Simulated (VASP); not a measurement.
Wanted: the native input for a VASP 6.6.1 run.

```
Task                   : relaxation of cell and atoms
Functional             : PBE
Potentials or basis    : VASP PAW PBE potentials, release 64 (Ga_d, N)
Cutoff                 : 600 eV
k mesh                 : 16 × 16 × 8
Occupations            : gaussian, width 0.1 eV
Spin                   : no spin polarisation
Dipole correction      : no
Further INCAR settings : ALGO = Normal; EDIFF = 1e-07; IBRION = 2; EDIFFG = -0.01; NSW = 100; ISIF = 3
```

The structure of GaN lies in POSCAR:

```
GaN
1.0
    2.7897226469     -1.5628838860      0.0000000000
    2.7897226469      1.5628838860      0.0000000000
   -0.5686629283      0.0000000000      5.4977087103
Ga N
2 2
Direct
    0.7912696759      0.7912696759      0.2115821490
    0.2087303241      0.2087303241      0.7884178510
    0.5216164338      0.5216164338      0.6361058055
    0.4783835662      0.4783835662      0.3638941945
```

These files were run (other wordings do the same):

INCAR

```
SYSTEM = GaN
PREC = Accurate
ENCUT = 600
EDIFF = 1E-7
ISMEAR = 0
SIGMA = 0.1
LREAL = .FALSE.
LASPH = .TRUE.
NELM = 100
ALGO = Normal
ISIF = 3
LWAVE = .FALSE.
LCHARG = .FALSE.
GGA = PE
IBRION = 2
NSW = 100
EDIFFG = -0.01
```

KPOINTS

```
Automatic mesh
0
G
  16 16 8
  0 0 0
```

Potentials or basis: VASP PAW PBE potentials, release 64 (Ga_d, N).

The run is started by

```console
$ cat potpaw_PBE.64/Ga_d/POTCAR potpaw_PBE.64/N/POTCAR > POTCAR
$ mpirun -np 1 vasp_std > vasp.out
```

It gave:

```
Relaxed volume                         : 11.99 Å³/atom
Relaxed cell                           : a = 3.198 Å, b = 3.198 Å, c = 5.529 Å, α = 95.18°, β = 95.18°, γ = 58.55°
Space group after relaxing (to 0.05 Å) : C2/m (No. 12)
Energy gained by relaxing              : 0.0 meV/atom
Ionic steps                            : 4
Pressure after relaxing                : 0.0 GPa
Largest force after relaxing           : 0.006 eV/Å
Band gap on the k mesh                 : zero (band 18 reaches 7.15 eV, above the bottom of band 19 at 5.92 eV)
```

Wall time 27 min on 1 thread of Intel(R) Xeon(R) Platinum 8375C CPU @ 2.90GHz (Ice Lake), on a shared host, peak memory 0.7 GiB.
